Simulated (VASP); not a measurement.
# Ru in VASP: a series of runs

Ru is run at these levels: r2SCAN; tasks: single point.

Everything below comes from runs of VASP 6.6.1. Logs are shortened: lines on timing, memory, paths and dates and some standing lists are left out, and cuts for length are marked.

## Step 1: The cell of the first run

Symmetry: P6_3/mmc, No. 194, hexagonal system. Conventional cell: a = 2.757 Å, b = 2.757 Å, c = 4.215 Å, α = 90.00°, β = 90.00°, γ = 120.00°. Within 3.5 Å of Ru (site symmetry -6m2) lie 12 Ru at 2.64 to 2.76 Å.

## Step 2: Single point, r2SCAN (biaxial strain in the a-b plane: +2.0 %)

The input, POSCAR:

```
Ru
1.0
    2.7565140876      0.0000000000      0.0000000000
   -1.3782570438      2.3872112257      0.0000000000
    0.0000000000      0.0000000000      4.2146489438
Ru
2
Direct
    0.3333333333      0.6666666667      0.2500000000
    0.6666666667      0.3333333333      0.7500000000
```

The input, INCAR.step1:

```
SYSTEM = Ru
ALGO = Normal ; EDIFF = 1E-4
ENCUT = 520 ; GGA = PE
ISMEAR = 0 ; LASPH = .True.
LCHARG = .False. ; LREAL = .False.
LWAVE = .True. ; NBANDS = 21
NELM = 80 ; PREC = Accurate
SIGMA = 0.1
```

The input, INCAR.step2:

```
SYSTEM = Ru
ALGO = Normal ; EDIFF = 1E-6
ENCUT = 520 ; ISIF = 2
ISMEAR = 0 ; ISTART = 1
LASPH = .True. ; LCHARG = .False.
LMIXTAU = .True. ; LREAL = .False.
LWAVE = .False. ; METAGGA = R2SCAN
NBANDS = 21 ; NELM = 80
PREC = Accurate ; SIGMA = 0.1
```

The input, KPOINTS:

```
k-points
0
Gamma
  24 24 12
  0 0 0
```

Potentials or basis: VASP PAW PBE potentials, release 64 (Ru_pv).

On the command line:

```
$ cat potpaw_PBE.64/Ru_pv/POTCAR > POTCAR
$ cp INCAR.step1 INCAR
$ mpirun -np 1 vasp_std > vasp.out
$ cp INCAR.step2 INCAR
$ mpirun -np 1 vasp_std > vasp.out
```

OUTCAR:

```text
SYSTEM = Ru
   EDIFF = 1E-6
   ENCUT = 520
   ISIF = 2
   ISMEAR = 0
   ISTART = 1
   LASPH = .True.
   LREAL = .False.
   METAGGA = R2SCAN
   NELM = 80
   PREC = Accurate

 ion  position               nearest neighbor table
   1  0.333  0.667  0.250-   2 2.64   2 2.64   2 2.64   2 2.64   2 2.64   2 2.64
   2  0.667  0.333  0.750-   1 2.64   1 2.64   1 2.64   1 2.64   1 2.64   1 2.64

  LATTYP: Found a hexagonal cell.
 ALAT       =     2.7565140876
 C/A-ratio  =     1.5289778357

  Lattice vectors:

 A1 = (   2.7565140876,   0.0000000000,   0.0000000000)
 A2 = (  -1.3782570438,   2.3872112257,   0.0000000000)
 A3 = (   0.0000000000,   0.0000000000,   4.2146489438)

Analysis of symmetry for initial positions (statically):
=====================================================================
 Subroutine PRICEL returns:
 Original cell was already a primitive cell.

 Routine SETGRP: Setting up the symmetry group for a
 hexagonal supercell.

 Subroutine GETGRP returns: Found 24 space group operations
 (whereof 12 operations were pure point group operations)
 out of a pool of 24 trial point group operations.

The static configuration has the point symmetry D_3d.
 The point group associated with its full space group is D_6h.

Analysis of symmetry for dynamics (positions and initial velocities):
=====================================================================
 Subroutine PRICEL returns:
 Original cell was already a primitive cell.

 Routine SETGRP: Setting up the symmetry group for a
 hexagonal supercell.

 Subroutine GETGRP returns: Found 24 space group operations
 (whereof 12 operations were pure point group operations)
 out of a pool of 24 trial point group operations.

The dynamic configuration has the point symmetry D_3d.
 The point group associated with its full space group is D_6h.

 Subroutine INISYM returns: Found 24 space group operations
 (whereof 12 operations are pure point group operations),
 and found     1 'primitive' translations

----------------------------------------------------------------------------------------

                                     Primitive cell

  volume of cell :      27.7340

  direct lattice vectors                    reciprocal lattice vectors
     2.756514088  0.000000000  0.000000000     0.362777032  0.209449417  0.000000000
    -1.378257044  2.387211226  0.000000000     0.000000000  0.418898834  0.000000000
     0.000000000  0.000000000  4.214648944     0.000000000  0.000000000  0.237267685

  length of vectors
     2.756514088  2.756514088  4.214648944     0.418898834  0.418898834  0.237267685

  position of ions in fractional coordinates (direct lattice)
     0.333333333  0.666666667  0.250000000
     0.666666667  0.333333333  0.750000000

  ion indices of the primitive-cell ions
   primitive index   ion index
                 1           1
                 2           2

----------------------------------------------------------------------------------------

 KPOINTS: k-points

Automatic generation of k-mesh.
 Grid dimensions read from file:
 generate k-points for:   24   24   12

 Generating k-lattice:

  Cartesian coordinates                     Fractional coordinates (reciprocal lattice)
     0.015115710  0.008727059  0.000000000     0.041666667 -0.000000000  0.000000000
     0.000000000  0.017454118  0.000000000     0.000000000  0.041666667  0.000000000
     0.000000000  0.000000000  0.019772307     0.000000000  0.000000000  0.083333333

  Length of vectors
     0.017454118  0.017454118  0.019772307

  Shift w.r.t. Gamma in fractional coordinates (k-lattice)
     0.000000000  0.000000000  0.000000000

 Subroutine IBZKPT returns following result:
 ===========================================

 Found    427 irreducible k-points:

 Following reciprocal coordinates:
            Coordinates               Weight
  0.000000  0.000000  0.000000      1.000000
  0.041667  0.000000  0.000000      6.000000
  0.083333 -0.000000  0.000000      6.000000
  0.125000 -0.000000  0.000000      6.000000
  0.166667 -0.000000  0.000000      6.000000
  0.208333 -0.000000  0.000000      6.000000
[... 16 lines left out ...]
  0.416667  0.041667  0.000000     12.000000
  0.458333  0.041667  0.000000     12.000000
 [... further k-points ...]
   k-points           NKPTS =    427   k-points in BZ     NKDIM =    427   number of bands    NBANDS=     21
   number of dos      NEDOS =    301   number of ions     NIONS =      2
   total plane-waves  NPLWV =  18432
   dimension x,y,z NGX =    24 NGY =   24 NGZ =   32
   dimension x,y,z NGXF=    48 NGYF=   48 NGZF=   64
   ions per type =               2
   NGX,Y,Z   is equivalent  to a cutoff of  14.47, 14.47, 12.62 a.u.
   NGXF,Y,Z  is equivalent  to a cutoff of  28.95, 28.95, 25.24 a.u.
 SYSTEM =  Ru
   PREC   = accura    normal or accurate (medium, high low for compatibility)
   ISTART =      1    job   : 0-new  1-cont  2-samecut
   ICHARG =      0    charge: 1-file 2-atom 10-const
   ISPIN  =      1    spin polarized calculation?
   LNONCOLLINEAR =      F non collinear calculations
   LSORBIT =      F    spin-orbit coupling
   LASPH  =      T    aspherical Exc in radial PAW
   ENCUT  =  520.0 eV  38.22 Ry    6.18 a.u.   5.13  5.13  7.84*2*pi/ulx,y,z
   NELM   =     80;   NELMIN=  2; NELMDL=  0     # of ELM steps
   EDIFF  = 0.1E-05   stopping-criterion for ELM
   LREAL  =      F    real-space projection
   EDIFFG = 0.1E-04   stopping-criterion for IOM
   NSW    =      0    number of steps for IOM
   IBRION =     -1    ionic relax: 0-MD 1-quasi-New 2-CG
   NFREE  =      0    steps in history (QN), initial steepest desc. (CG)
   ISIF   =      2    stress and relaxation
   ISYM   =      2    0-nonsym 1-usesym 2-fastsym
   POTIM  = 0.5000    time-step for ionic-motion
   TEBEG  =    0.0;   TEEND  =   0.0 temperature during run
   PSTRESS=    0.0 pullay stress
   NELECT =      28.0000    total number of electrons
   NUPDOWN=      -1.0000    fix difference up-down
   EMIN   =  10.00;   EMAX   =-10.00  energy-range for DOS
   EFERMI =   0.00;   METHOD = LEGACY
   ISMEAR =     0;   SIGMA  =   0.10  broadening in eV -4-tet -1-fermi 0-gaus
   EFERMI_NEDOS =   21; number of points for ismear=-14 and -15
   IALGO  =     38    algorithm
   IMIX   =      4    mixing-type and parameters
     AMIX     =   0.40;   BMIX     =  1.00
     AMIX_MAG =   1.60;   BMIX_MAG =  1.00
  volume/ion in A,a.u.               =      13.87        93.58
  Fermi-wavevector in a.u.,A,eV,Ry     =   1.642316  3.103527 36.697652  2.697201
  Thomas-Fermi vector in A             =   2.732639
   LORBIT       =      0    0 simple, 1 ext, 2 COOP (PROOUT), +10 PAW based schemes
   METAGGA = R2SCAN    functional components
   LHFCALC =     F    Hartree Fock is set to
   AEXX    =    0.0000 exact exchange contribution
   IVDW    =     0    specifies the selected vdW correction
   LEPSILON=     F    determine dielectric tensor
   LRPA    =     F    only Hartree local field effects (RPA)
 non-spin polarized calculation
 Gauss-broadening in eV      SIGMA  =   0.10
  energy-cutoff  :      520.00
  volume of cell :       27.73
 maximum number of plane-waves:       759
 NGX is ok and might be reduce to    24

 number of electron      27.9999996 magnetization

 Free energy of the ion-electron system (eV)
  ---------------------------------------------------
  ext. energy  EPLUGINS =         0.00000000
  ---------------------------------------------------
  free energy    TOTEN  =       -50.82475537 eV

  energy without entropy =      -50.81657874  energy(sigma->0) =      -50.82066705

 E-fermi :  12.3664     XC(G=0): -15.2549

 val. band max:       12.3613976704   @ k =   0.0417   0.0417   0.0000
 cond. band min:      12.3669437117   @ k =   0.2500   0.2083   0.1667
 fundamental gap:      0.0055460413
 Fermi energy:        12.3663589341

 k-point     1 :       0.0000    0.0000    0.0000
  band No.  band energies     occupation
      1     -32.7100      2.00000
      2     -31.7689      2.00000
      3     -31.7689      2.00000
      4     -31.5644      2.00000
      5     -31.5644      2.00000
      6     -31.4762      2.00000
[... 13 lines left out ...]
     20      20.7415      0.00000
     21      23.3945      0.00000

 k-point     2 :       0.0417    0.0000    0.0000
  band No.  band energies     occupation
      1     -32.7040      2.00000
      2     -31.7803      2.00000
      3     -31.7731      2.00000
      4     -31.5765      2.00000
      5     -31.5657      2.00000
      6     -31.4796      2.00000
[... 13 lines left out ...]
     20      20.7416      0.00000
     21      23.3857      0.00000

 k-point     3 :       0.0833   -0.0000    0.0000
  band No.  band energies     occupation
      1     -32.6859      2.00000
      2     -31.8135      2.00000
      3     -31.7852      2.00000
      4     -31.6118      2.00000
      5     -31.5695      2.00000
      6     -31.4895      2.00000
[... 13 lines left out ...]
     20      20.7416      0.00000
     21      23.3579      0.00000

 k-point     4 :       0.1250   -0.0000    0.0000
  band No.  band energies     occupation
      1     -32.6566      2.00000
      2     -31.8665      2.00000
      3     -31.8041      2.00000
      4     -31.6673      2.00000
      5     -31.5759      2.00000
      6     -31.5060      2.00000
[... 13 lines left out ...]
     20      20.7416      0.00000
     21      23.3085      0.00000

 k-point     5 :       0.1667   -0.0000    0.0000
  band No.  band energies     occupation
      1     -32.6168      2.00000
      2     -31.9356      2.00000
      3     -31.8282      2.00000
      4     -31.7386      2.00000
      5     -31.5848      2.00000
      6     -31.5290      2.00000
[... 13 lines left out ...]
     20      20.7416      0.00000
     21      23.2375      0.00000

 k-point     6 :       0.2083   -0.0000    0.0000
  band No.  band energies     occupation
      1     -32.5679      2.00000
      2     -32.0164      2.00000
      3     -31.8555      2.00000
      4     -31.8201      2.00000
      5     -31.5957      2.00000
      6     -31.5582      2.00000
[... 13 lines left out ...]
     20      20.7416      0.00000
     21      23.1503      0.00000

 k-point     7 :       0.2500   -0.0000    0.0000
  band No.  band energies     occupation
      1     -32.5117      2.00000
      2     -32.1032      2.00000
      3     -31.9057      2.00000
      4     -31.8842      2.00000
      5     -31.6079      2.00000
      6     -31.5933      2.00000
[... 13 lines left out ...]
     20      20.7416      0.00000
     21      23.0554      0.00000
[... 291 lines left out ...]
      1     -32.4150      2.00000
      2     -32.2303      2.00000
      3     -32.0390      2.00000
      4     -31.9223      2.00000
      5     -31.6576      2.00000
      6     -31.6335      2.00000
[... 13 lines left out ...]
     20      21.8660      0.00000
     21      22.8808      0.00000

 k-point    21 :       0.3333    0.0417    0.0000
  band No.  band energies     occupation
      1     -32.3514      2.00000
      2     -32.3058      2.00000
      3     -32.1047      2.00000
      4     -31.9506      2.00000
      5     -31.7028      2.00000
      6     -31.6454      2.00000
[... 13 lines left out ...]
     20      22.3260      0.00000
     21      22.8842      0.00000

 k-point    22 :       0.3750    0.0417    0.0000
  band No.  band energies     occupation
      1     -32.3675      2.00000
      2     -32.2915      2.00000
      3     -32.1585      2.00000
      4     -31.9724      2.00000
      5     -31.7477      2.00000
      6     -31.6553      2.00000
[... 13 lines left out ...]
     20      21.0894      0.00000
     21      23.5532      0.00000

 k-point    23 :       0.4167    0.0417    0.0000
  band No.  band energies     occupation
      1     -32.4111      2.00000
      2     -32.2419      2.00000
      3     -32.1964      2.00000
      4     -31.9874      2.00000
      5     -31.7866      2.00000
      6     -31.6624      2.00000
[... 13 lines left out ...]
     20      20.7416      0.00000
     21      23.7087      0.00000

 k-point    24 :       0.4583    0.0417    0.0000
  band No.  band energies     occupation
      1     -32.4337      2.00000
      2     -32.2160      2.00000
      3     -32.2124      2.00000
      4     -31.9951      2.00000
      5     -31.8106      2.00000
      6     -31.6661      2.00000
[... 13 lines left out ...]
     20      20.7416      0.00000
     21      23.8674      0.00000

 [... further k-points ...]

------------------------ aborting loop because EDIFF is reached ----------------------------------------

  FORCE on cell =-STRESS in cart. coord.  units (eV):
  Direction    XX          YY          ZZ          XY          YZ          ZX
  --------------------------------------------------------------------------------------
  -------------------------------------------------------------------------------------
  Total       -1.8486063     -1.8486063      0.2743845     -0.0000000     -0.0000000      0.0000000
  in kB     -106.7929388   -106.7929388     15.8510377     -0.0000000     -0.0000000      0.0000000
  external PRESSURE =     -65.9116133 kB  Pullay stress =       0.0000000 kB

 VOLUME and BASIS-vectors are now :
 -----------------------------------------------------------------------------
  energy-cutoff  :      520.00
  volume of cell :       27.73
      direct lattice vectors                 reciprocal lattice vectors
     2.756514088  0.000000000  0.000000000     0.362777032  0.209449417  0.000000000
    -1.378257044  2.387211226  0.000000000     0.000000000  0.418898834  0.000000000
     0.000000000  0.000000000  4.214648944     0.000000000  0.000000000  0.237267685

 POSITION                                       TOTAL-FORCE (eV/Angst)
 -----------------------------------------------------------------------------------
     -0.00000      1.59147      1.05366         0.000000     -0.000000      0.000000
      1.37826      0.79574      3.16099        -0.000000      0.000000      0.000000
 -----------------------------------------------------------------------------------
    total drift:                               -0.000000      0.000000     -0.000000

  FREE ENERGIE OF THE ION-ELECTRON SYSTEM (eV)
  ---------------------------------------------------
  free  energy   TOTEN  =       -50.8247553696 eV

  energy  without entropy=      -50.8165787390  energy(sigma->0) =      -50.82066705
```

Run time: 11 min. Hardware: 1 thread of Intel Xeon Platinum 8259CL at 2.50GHz (Skylake/Cascade Lake), shared host; peak memory 0.31 GiB.

Results:

```
Free energy            : -50.8248 eV
Pressure               : -6.6 GPa
Band gap on the k mesh : zero (bands 14 and 15 overlap by 3.20 eV)
```

Caveat: the cell differs from its parent crystal (biaxial strain in the a-b plane: +2.0 %); the stress differs along the axes, from -11 to 2 GPa; the PAW data sets were made with another functional, which shifts forces and pressure a little.

(Part 1 of 2 ends here.)
